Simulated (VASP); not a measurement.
A run of VASP 6.6.1 is set up as follows.

INCAR

```
ALGO = Fast
DIPOL = 0.5 0.5 0.500
EDIFF = 1E-6
EDIFFG = -0.03
ENCUT = 520
GGA = PS
IBRION = 2
IDIPOL = 3
ISIF = 2
ISMEAR = 0
LASPH = T
LCHARG = F
LDIPOL = T
LREAL = F
LWAVE = F
NELM = 100
NSW = 70
PREC = Accurate
SIGMA = 0.1
```

The input KPOINTS:

```
k-points
0
Gamma
  9 9 1
```

The input POSCAR:

```
W
1.0
    4.4611858937      0.0000000000      0.0000000000
   -2.2305929468      3.8635003149      0.0000000000
    0.0000000000      0.0000000000     18.5531787863
W
6
Selective dynamics
Direct
    0.6666666667      0.3333333333      0.3772938363  F F F
    0.3333333333      0.6666666667      0.4263763018  F F F
    0.0000000000      0.0000000000      0.4754587673  F F F
    0.6666666667      0.3333333333      0.5245412327  T T T
    0.3333333333      0.6666666667      0.5736236982  T T T
    0.0000000000      0.0000000000      0.6227061637  T T T
```

Potentials or basis: VASP PAW PBE potentials, release 64 (W_sv).

Run with:

```bash
$ cat potpaw_PBE.64/W_sv/POTCAR > POTCAR
$ mpirun -np 1 vasp_std > vasp.out
```

**Question.** What does it give for the band gap on the k mesh?

**Answer.** Zero (bands 42 and 43 overlap by 0.22 eV).

**Question.** What does it give for the energy gained by relaxing?

**Answer.** 80.2 meV/atom.

Step by step:
| step | energy change (eV) | largest force on free atoms (eV/Å) | pressure (GPa) |
| --- | --- | --- | --- |
| 1 | 0.0000 | 2.5629 | -6.75 |
| 2 | -0.2790 | 1.6204 | -5.55 |
| 3 | -0.4219 | 1.2618 | -3.32 |
| 4 | -0.4274 | 1.1784 | -3.83 |
| 5 | -0.4281 | 1.1995 | -3.71 |
| 6 | -0.4768 | 0.1780 | -2.99 |
| 7 | -0.4770 | 0.1865 | -2.93 |
| 8 | -0.4795 | 0.1182 | -3.06 |
| 9 | -0.4797 | 0.1006 | -3.09 |
| 10 | -0.4806 | 0.0506 | -3.03 |
| 11 | -0.4809 | 0.0528 | -2.99 |
| 12 | -0.4809 | 0.0614 | -2.98 |
| 13 | -0.4811 | 0.0107 | -2.93 |

Caveat: the PAW data sets were made with another functional, which shifts forces and pressure a little; spin-orbit coupling is left out, which moves the levels of the heavy elements.

The PBEsol relaxation behind this (6 atoms in its input) took 61 min of wall time on one MPI rank of virtual AMD Turin. The host was shared with other jobs, which can slow a run.
